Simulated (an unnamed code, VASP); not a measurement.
Two plane-wave programs on RhO

```xyz
2
Lattice="2.7604 0.0000 0.0000 0.0000 2.7604 0.0000 0.0000 0.0000 2.7599" Properties=species:S:1:pos:R:3 pbc="T T T"
Rh    1.3802    1.3802    1.3800
O     0.0000    0.0000    0.0000
```

Alike in both runs: task relaxation of cell and atoms; functional PBE; k mesh 20 × 20 × 20; occupations gaussian, width 0.1 eV; no spin polarisation.

|  | VASP | unnamed code |
| --- | --- | --- |
| version | VASP 6.6.1 | unnamed code |
| potentials or method | VASP PAW PBE potentials, release 64 (Rh_pv, O) | scalar-relativistic, plane waves, PAW |
| plane-wave cutoff (eV) | 600 | 420 |
| valence electrons in the cell | 21 | 23 |

|  | VASP | unnamed code | unnamed code less VASP |
| --- | --- | --- | --- |
| gap on the k mesh at the Fermi level, each at its own relaxed structure (eV) | none | none | - |
| relaxed volume (Å³/atom) | 10.50 | 10.51 | +0.014 |
| relaxed length of the cell vector where the two differ most in proportion (Å) | 2.759 | 2.760 | +0.0012 |

A gap of «none» marks a metal or a gap that the smearing closes. VASP's potentials hold 21 valence electrons a cell and the unnamed code's 23, so a difference there can come from the potentials and not from the codes.

How long it took:

|  | VASP | unnamed code |
| --- | --- | --- |
| wall time | not given | 15 s |
| run on | 1 core | 1 thread |
| processor | Intel Xeon 8259CL | Intel Xeon 6975P-C (Granite Rapids) |
| launch command | `mpirun -np 1 vasp_std > vasp.out` | `dft run input.yaml --threads 1 --pin off --max-ram 2560MiB --backend cpu --events-out ev --progress --plain --runs-dir out` |

Each run was timed once on a host shared with other jobs, which can slow it. The unnamed code's time covers its whole relaxation, of 2 steps. The unnamed code was a development build. These times show the scale of the cost.
